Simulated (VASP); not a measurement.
# Si (I4_1/amd) in VASP: notebook

Runs on Si. Level: LDA. Tasks: electric field gradients.

All numbers are computed with VASP 6.6.1; they aren't measurements. Logs are shortened: lines on timing, memory, paths and dates and some standing lists are left out, and cuts for length are marked.

## (1) The cell of the first run

Symmetry: I4_1/amd, No. 141, tetragonal system. Conventional cell: a = 3.725 Å, b = 3.725 Å, c = 5.431 Å, α = 90.00°, β = 90.00°, γ = 90.00°. Si (site symmetry -4m2) has 4 Si at 2.30 Å within 3.0 Å.

## (2) Electric field gradients, LDA (equal xx and yy strain of -3 %)

Contents of INCAR:

```
SYSTEM = Si
ALGO     = Normal         ! electronic algorithm
EDIFF    = 1E-8           ! SCF threshold, eV
ENCUT    = 400            ! plane-wave cutoff, eV
GGA_COMPAT= .FALSE.      
ISIF     = 2              ! what is computed and relaxed
ISMEAR   = -1             ! smearing method
LASPH    = .TRUE.         ! aspherical terms in the spheres
LCHARG   = .FALSE.        ! write CHGCAR
LEFG     = .TRUE.       
LREAL    = .FALSE.        ! projectors in reciprocal space
LWAVE    = .FALSE.        ! write WAVECAR
NBANDS   = 11             ! bands
NELM     = 120            ! most SCF steps
PREC     = Accurate       ! precision mode
SIGMA    = 0.08           ! smearing width, eV
```

Contents of KPOINTS:

```
k-points
0
G
  11 11 11
  0 0 0
```

Contents of POSCAR:

```
Si
1.0
    0.0000000000      2.6340059000      2.7154700000
    2.6340059000      0.0000000000      2.7154700000
    2.6340059000      2.6340059000      0.0000000000
Si
2
Direct
    0.5000000000      0.5000000000      0.5000000000
    0.7500000000      0.7500000000      0.7500000000
```

Potentials or basis: VASP PAW LDA potentials, release 64 (Si).

Command:

```sh
cat potpaw_LDA.64/Si/POTCAR > POTCAR
mpirun -np 1 vasp_std > vasp.out
```

OUTCAR:

```text
SYSTEM = Si
   EDIFF = 1E-8
   ENCUT = 400
   ISIF = 2
   ISMEAR = -1
   LASPH = .TRUE.
   LREAL = .FALSE.
   NELM = 120
   PREC = Accurate

 ion  position               nearest neighbor table
   1  0.500  0.500  0.500-   2 2.30   2 2.30   2 2.30   2 2.30
   2  0.750  0.750  0.750-   1 2.30   1 2.30   1 2.30   1 2.30

  LATTYP: Found a body centered tetragonal cell.
 ALAT       =     3.7250468672
 C/A-ratio  =     1.4579521262

  Lattice vectors:

 A1 = (  -2.6340059000,   0.0000000000,   2.7154700000)
 A2 = (   2.6340059000,   0.0000000000,   2.7154700000)
 A3 = (   0.0000000000,   2.6340059000,  -2.7154700000)

Analysis of symmetry for initial positions (statically):
=====================================================================
 Subroutine PRICEL returns:
 Original cell was already a primitive cell.

 Routine SETGRP: Setting up the symmetry group for a
 body centered tetragonal supercell.

 Subroutine GETGRP returns: Found 16 space group operations
 (whereof  8 operations were pure point group operations)
 out of a pool of 16 trial point group operations.

The static configuration has the point symmetry D_2d.
 The point group associated with its full space group is D_4h.

Analysis of symmetry for dynamics (positions and initial velocities):
=====================================================================
 Subroutine PRICEL returns:
 Original cell was already a primitive cell.

 Routine SETGRP: Setting up the symmetry group for a
 body centered tetragonal supercell.

 Subroutine GETGRP returns: Found 16 space group operations
 (whereof  8 operations were pure point group operations)
 out of a pool of 16 trial point group operations.

The dynamic configuration has the point symmetry D_2d.
 The point group associated with its full space group is D_4h.

 Subroutine INISYM returns: Found 16 space group operations
 (whereof  8 operations are pure point group operations),
 and found     1 'primitive' translations

----------------------------------------------------------------------------------------

                                     Primitive cell

  volume of cell :      37.6798

  direct lattice vectors                    reciprocal lattice vectors
     0.000000000  2.634005900  2.715470000    -0.189824935  0.189824935  0.184130187
     2.634005900  0.000000000  2.715470000     0.189824935 -0.189824935  0.184130187
     2.634005900  2.634005900  0.000000000     0.189824935  0.189824935 -0.184130187

  length of vectors
     3.783089267  3.783089267  3.725046867     0.325531778  0.325531778  0.325531778

  position of ions in fractional coordinates (direct lattice)
     0.500000000  0.500000000  0.500000000
     0.750000000  0.750000000  0.750000000

  ion indices of the primitive-cell ions
   primitive index   ion index
                 1           1
                 2           2

----------------------------------------------------------------------------------------

 KPOINTS: k-points

Automatic generation of k-mesh.
 Grid dimensions read from file:
 generate k-points for:   11   11   11

 Generating k-lattice:

  Cartesian coordinates                     Fractional coordinates (reciprocal lattice)
    -0.017256812  0.017256812  0.016739108     0.090909091 -0.000000000  0.000000000
     0.017256812 -0.017256812  0.016739108    -0.000000000  0.090909091  0.000000000
     0.017256812  0.017256812 -0.016739108     0.000000000  0.000000000  0.090909091

  Length of vectors
     0.029593798  0.029593798  0.029593798

  Shift w.r.t. Gamma in fractional coordinates (k-lattice)
     0.000000000  0.000000000  0.000000000

 Subroutine IBZKPT returns following result:
 ===========================================

 Found    126 irreducible k-points:

 Following reciprocal coordinates:
            Coordinates               Weight
  0.000000  0.000000  0.000000      1.000000
  0.090909 -0.000000  0.000000      8.000000
  0.181818 -0.000000  0.000000      8.000000
  0.272727  0.000000  0.000000      8.000000
  0.363636 -0.000000  0.000000      8.000000
  0.454545  0.000000  0.000000      8.000000
[... 16 lines left out ...]
 -0.272727  0.181818  0.000000      8.000000
 -0.181818  0.181818  0.000000      4.000000
 [... further k-points ...]
   k-points           NKPTS =    126   k-points in BZ     NKDIM =    126   number of bands    NBANDS=     11
   number of dos      NEDOS =    301   number of ions     NIONS =      2
   total plane-waves  NPLWV =  18816
   dimension x,y,z NGX =    28 NGY =   28 NGZ =   24
   dimension x,y,z NGXF=    56 NGYF=   56 NGZF=   48
   ions per type =               2
   NGX,Y,Z   is equivalent  to a cutoff of  12.30, 12.30, 10.71 a.u.
   NGXF,Y,Z  is equivalent  to a cutoff of  24.61, 24.61, 21.42 a.u.
 SYSTEM =  Si
   PREC   = accura    normal or accurate (medium, high low for compatibility)
   ISTART =      0    job   : 0-new  1-cont  2-samecut
   ICHARG =      2    charge: 1-file 2-atom 10-const
   ISPIN  =      1    spin polarized calculation?
   LNONCOLLINEAR =      F non collinear calculations
   LSORBIT =      F    spin-orbit coupling
   LASPH  =      T    aspherical Exc in radial PAW
   ENCUT  =  400.0 eV  29.40 Ry    5.42 a.u.   6.17  6.17  6.07*2*pi/ulx,y,z
   NELM   =    120;   NELMIN=  2; NELMDL= -5     # of ELM steps
   EDIFF  = 0.1E-07   stopping-criterion for ELM
   LREAL  =      F    real-space projection
   EDIFFG = 0.1E-06   stopping-criterion for IOM
   NSW    =      0    number of steps for IOM
   IBRION =     -1    ionic relax: 0-MD 1-quasi-New 2-CG
   NFREE  =      0    steps in history (QN), initial steepest desc. (CG)
   ISIF   =      2    stress and relaxation
   ISYM   =      2    0-nonsym 1-usesym 2-fastsym
   POTIM  = 0.5000    time-step for ionic-motion
   TEBEG  =    0.0;   TEEND  =   0.0 temperature during run
   PSTRESS=    0.0 pullay stress
   NELECT =       8.0000    total number of electrons
   NUPDOWN=      -1.0000    fix difference up-down
   EMIN   =  10.00;   EMAX   =-10.00  energy-range for DOS
   EFERMI =   0.00;   METHOD = LEGACY
   ISMEAR =    -1;   SIGMA  =   0.08  broadening in eV -4-tet -1-fermi 0-gaus
   EFERMI_NEDOS =   21; number of points for ismear=-14 and -15
   IALGO  =     38    algorithm
   IMIX   =      4    mixing-type and parameters
     AMIX     =   0.40;   BMIX     =  1.00
     AMIX_MAG =   1.60;   BMIX_MAG =  1.00
  volume/ion in A,a.u.               =      18.84       127.14
  Fermi-wavevector in a.u.,A,eV,Ry     =   0.976642  1.845585 12.977635  0.953829
  Thomas-Fermi vector in A             =   2.107277
   LORBIT       =      0    0 simple, 1 ext, 2 COOP (PROOUT), +10 PAW based schemes
   GGA     = CA    functional components
   LHFCALC =     F    Hartree Fock is set to
   AEXX    =    0.0000 exact exchange contribution
   IVDW    =     0    specifies the selected vdW correction
   LEPSILON=     F    determine dielectric tensor
   LRPA    =     F    only Hartree local field effects (RPA)
 non-spin polarized calculation
  energy-cutoff  :      400.00
  volume of cell :       37.68
 maximum number of plane-waves:       701
 NGX is ok and might be reduce to    28

 number of electron       8.0000000 magnetization

 Free energy of the ion-electron system (eV)
  ---------------------------------------------------
  ext. energy  EPLUGINS =         0.00000000
  ---------------------------------------------------
  free energy    TOTEN  =       -11.88664818 eV

  energy without entropy =      -11.88550962  energy(sigma->0) =      -11.88607890

 E-fermi :   6.5694     XC(G=0):  -9.8372

 val. band max:        6.4839471864   @ k =   0.0000   0.0000   0.0000
 cond. band min:       6.6970334334   @ k =   0.4545   0.0000   0.4545
 fundamental gap:      0.2130862470
 Fermi energy:         6.5694024814

 k-point     1 :       0.0000    0.0000    0.0000
  band No.  band energies     occupation
      1      -5.9751      2.00000
      2       6.2570      1.96053
      3       6.4839      1.48851
      4       6.4839      1.48851
      5       8.9267      0.00000
      6       8.9267      0.00000
      7       9.0304      0.00000
      8      10.3122      0.00000
      9      13.8689      0.00000
     10      14.3515      0.00000
     11      14.4610      0.00000
[... 309 lines left out ...]
 k-point    24 :      -0.1818    0.1818    0.0000
  band No.  band energies     occupation
      1      -4.7694      2.00000
      2       2.2166      2.00000
      3       3.4177      2.00000
      4       5.8496      1.99975
      5       9.6604      0.00000
      6      10.1780      0.00000
      7      10.3176      0.00000
      8      12.1435      0.00000
      9      12.5118      0.00000
     10      17.0396      0.00000
     11      17.0485      0.00000

 [... further k-points ...]

------------------------ aborting loop because EDIFF is reached ----------------------------------------

  FORCE on cell =-STRESS in cart. coord.  units (eV):
  Direction    XX          YY          ZZ          XY          YZ          ZX
  --------------------------------------------------------------------------------------
  -------------------------------------------------------------------------------------
  Total        1.3588522      1.3588522      0.6455373      0.0000000      0.0000000      0.0000000
  in kB       57.7795728     57.7795728     27.4488045      0.0000000      0.0000000      0.0000000
  external PRESSURE =      47.6693167 kB  Pullay stress =       0.0000000 kB

 VOLUME and BASIS-vectors are now :
 -----------------------------------------------------------------------------
  energy-cutoff  :      400.00
  volume of cell :       37.68
      direct lattice vectors                 reciprocal lattice vectors
     0.000000000  2.634005900  2.715470000    -0.189824935  0.189824935  0.184130187
     2.634005900  0.000000000  2.715470000     0.189824935 -0.189824935  0.184130187
     2.634005900  2.634005900  0.000000000     0.189824935  0.189824935 -0.184130187

 POSITION                                       TOTAL-FORCE (eV/Angst)
 -----------------------------------------------------------------------------------
      2.63401      2.63401      2.71547         0.000000     -0.000000      0.000000
      3.95101      3.95101      4.07320        -0.000000      0.000000      0.000000
 -----------------------------------------------------------------------------------
    total drift:                                0.000000      0.000000     -0.000000

  FREE ENERGIE OF THE ION-ELECTRON SYSTEM (eV)
  ---------------------------------------------------
  free  energy   TOTEN  =       -11.8866481772 eV

  energy  without entropy=      -11.8855096171  energy(sigma->0) =      -11.88607890

 Electric field gradients (V/A^2)
---------------------------------------------------------------------
 ion       V_xx      V_yy      V_zz      V_xy      V_xz      V_yz
---------------------------------------------------------------------
   1       0.085     0.085    -0.171    -0.000    -0.000    -0.000
   2       0.085     0.085    -0.171    -0.000    -0.000    -0.000
---------------------------------------------------------------------

 Electric field gradients after diagonalization (V/A^2)
 (convention: |V_zz| > |V_xx| > |V_yy|)
----------------------------------------------------------------------
 ion       V_xx      V_yy      V_zz     asymmetry (V_yy - V_xx)/ V_zz
----------------------------------------------------------------------
   1       0.086     0.085    -0.171       0.003
   2       0.086     0.085    -0.171       0.003
----------------------------------------------------------------------

           NMR quadrupolar parameters

 Cq : quadrupolar parameter    Cq=e*Q*V_zz/h
 eta: asymmetry parameters     (V_yy - V_xx)/ V_zz
 Q  : nuclear electric quadrupole moment in mb (millibarn)
----------------------------------------------------------------------
 ion       Cq(MHz)       eta       Q (mb)
----------------------------------------------------------------------
   1      -0.000       0.003       1.000
   2      -0.000       0.003       1.000
----------------------------------------------------------------------
```

It took 46 s on 1 thread of Intel Xeon 8481C, shared host; peak memory 0.14 GiB.

What came out:

```yaml
Free_energy: -11.8866 eV
Pressure: 4.8 GPa
Band_gap_on_the_k_mesh: 0.21 eV (least direct gap 2.44 eV)
Largest_electric_field_gradient_by_atom: Si -0.17 V/Å²
```

Stress tensor (GPa, compression positive):
```
5.78 0.00 0.00
0.00 5.78 0.00
0.00 0.00 2.74
```

Levels at points of the mesh, in eV from the valence-band top:
```csv
k point,band 1,band 2,band 3,band 4,band 5,band 6,band 7,band 8,band 9
"(0.00, 0.00, 0.00)",-12.46,-0.23,0.00,0.00,2.44,2.44,2.55,3.83,7.38
```

Caveat: the cell differs from its parent crystal (equal xx and yy strain of -3 %); the cell stands under pressure; without QUAD_EFG the Cq values of the log hold for a quadrupole moment of 1 mb, not for the nuclei.

(Part 1 of 3 ends here.)
